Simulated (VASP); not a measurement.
Si2Mo, 3 atoms in the cell. Symmetry: I4/mmm, No. 139, tetragonal system. The conventional cell has a = 3.135 Å, b = 3.135 Å, c = 7.701 Å, α = 90.00°, β = 90.00°, γ = 90.00°. Within 3.4 Å of Si (site symmetry 4mm) lie 9 Si at 2.56 to 3.13 Å and 5 Mo at 2.56 Å. Within 3.4 Å of Mo (site symmetry 4/mmm) lie 10 Si at 2.56 Å and 4 Mo at 3.13 Å. 

* Program: VASP 6.6.1
* Task: electric field gradients
* Functional: PBEsol
* Potentials or basis: VASP PAW PBE potentials, release 64 (Si, Mo_sv)
* Cutoff: 520 eV
* k mesh: 12 × 12 × 16
* Occupations: fermi-dirac, width 0.03 eV
* Spin: no spin polarisation
* Dipole correction: no
* Further INCAR settings: ALGO = Normal; EDIFF = 1e-08; NBANDS = 18; ISYM = 0

Potentials or basis: VASP PAW PBE potentials, release 64 (Si, Mo_sv).

Command:

```bash
$ cat potpaw_PBE.64/Si/POTCAR potpaw_PBE.64/Mo_sv/POTCAR > POTCAR
$ mpirun -np 1 vasp_std > vasp.out
```

Hardware: 1 thread of Oxide Virtual Turin-like Processor, on a shared host.

Task: How long does it take, and how much memory?

Result: Wall time 29 min on 1 thread of Oxide Virtual Turin-like Processor, on a shared host, peak memory 0.77 GiB. Counts: scf iterations 16, k points 1156.
